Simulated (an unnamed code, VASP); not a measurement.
# Two plane-wave programs on CsI

POSCAR

```
CsI
1.0
    4.6395511800      0.0000000000      0.0000000000
    0.0000000000      4.6395511800      0.0000000000
    0.0000000000      0.0000000000      4.6395511800
Cs I
1 1
Direct
    0.0000000000      0.0000000000      0.0000000000
    0.5000000000      0.5000000000      0.5000000000
```

File INCAR.step1:

```
PREC = Accurate ; ENCUT = 500
ISMEAR = -1 ; SIGMA = 0.02
LREAL = False ; LASPH = True
NELM = 120 ; GGA = PE
ALGO = Normal ; EDIFF = 1E-5
LWAVE = True ; LCHARG = False
GGA_COMPAT = False ; IBRION = 2
EDIFFG = -0.01 ; NELMIN = 4
NSW = 100
```

Contents of INCAR.step2:

```
PREC = Accurate ; ENCUT = 500
EDIFF = 1E-7 ; ISMEAR = -1
SIGMA = 0.02 ; LREAL = False
LASPH = True ; NELM = 120
ALGO = Normal ; ISIF = 2
LWAVE = False ; LCHARG = False
METAGGA = R2SCAN ; LMIXTAU = True
IBRION = 2 ; NSW = 50
EDIFFG = -0.01 ; ISTART = 1
GGA_COMPAT = False ; NELMIN = 4
```

KPOINTS

```
regular mesh
0
Gamma
  6 6 6
```

Input for the unnamed code:

```yaml
crystal:
  lattice:
    - [4.63955118, 0.0, 0.0]
    - [0.0, 4.63955118, 0.0]
    - [0.0, 0.0, 4.63955118]
  atoms:
    - { symbol: Cs, position: [0.0, 0.0, 0.0] }
    - { symbol: I, position: [0.5, 0.5, 0.5] }
  symmetry: { tolerance: 0.0003 }
hamiltonian:
  xc: r2scan
  pseudopotentials: { kind: paw, paw: { folder: soft_1 } }
basis:
  ecutwfc: 500
magnetization:
  spin_polarized: false
scf:
  occupations: { method: fermi_dirac, width: 0.02 }
kpoints:
  mp_grid: { grid: [6, 6, 6], shift: [0, 0, 0] }
  band_path:
    path:
      - [0.0, 0.0, 0.0]
      - [0.0, 0.5, 0.0]
      - [0.5, 0.5, 0.0]
      - [0.0, 0.0, 0.0]
      - [0.5, 0.5, 0.5]
      - [0.0, 0.5, 0.0]
      - [0.5, 0.5, 0.5]
      - [0.5, 0.5, 0.0]
    npoints: 10
output:
  forces: true
  stress: true
  eigenvalues: true
  write_potential: true
  elf: true
  volumetric_format: npy
  dos: { e_range: [-12, 8], de: 0.05 }
relax:
  max_steps: 30
```

Alike in both runs: task relaxation of the atoms; functional r2SCAN; k mesh 6 × 6 × 6; occupations fermi-dirac, width 0.02 eV; no spin polarisation.

|  | VASP | unnamed code |
| --- | --- | --- |
| version | VASP 6.6.1 | unnamed code |
| potentials or method | VASP PAW PBE potentials, release 64 (Cs_sv, I) | PAW plane waves |
| plane-wave cutoff (eV) | 500 | 500 |
| valence electrons in the cell | 16 | 26 |

VASP gave:

* gap on the k mesh at the Fermi level, each at its own relaxed structure (eV): 4.43

Q: What did the unnamed code give for the same quantities?

A: gap on the k mesh at the Fermi level, each at its own relaxed structure (eV): 4.44.

VASP's potentials were made for PBE, not for r2SCAN. VASP's potentials hold 16 valence electrons a cell and the unnamed code's 26, so a difference there can come from the potentials and not from the codes. The unnamed code's warnings: stress scf threshold loose.

Neither program's run includes spin-orbit coupling. Noted on VASP's run: the relaxation stopped at its first step, so nothing moved.

Time and hardware:

|  | unnamed code | VASP |
| --- | --- | --- |
| wall time | 8.9 s | not given |
| run on | 2 threads | 1 core |
| processor | Arm Neoverse V1 | virtual AMD Turin |
| launch command | `dft run input.yaml --threads 2 --pin off --max-ram 5632MiB --backend cpu --events-out ev --progress --plain --runs-dir out` | `mpirun -np 1 vasp_std > vasp.out` |

Each time is that of a single run on a shared host, so it is rough. The unnamed code's time covers its whole relaxation. The unnamed code was a development build.
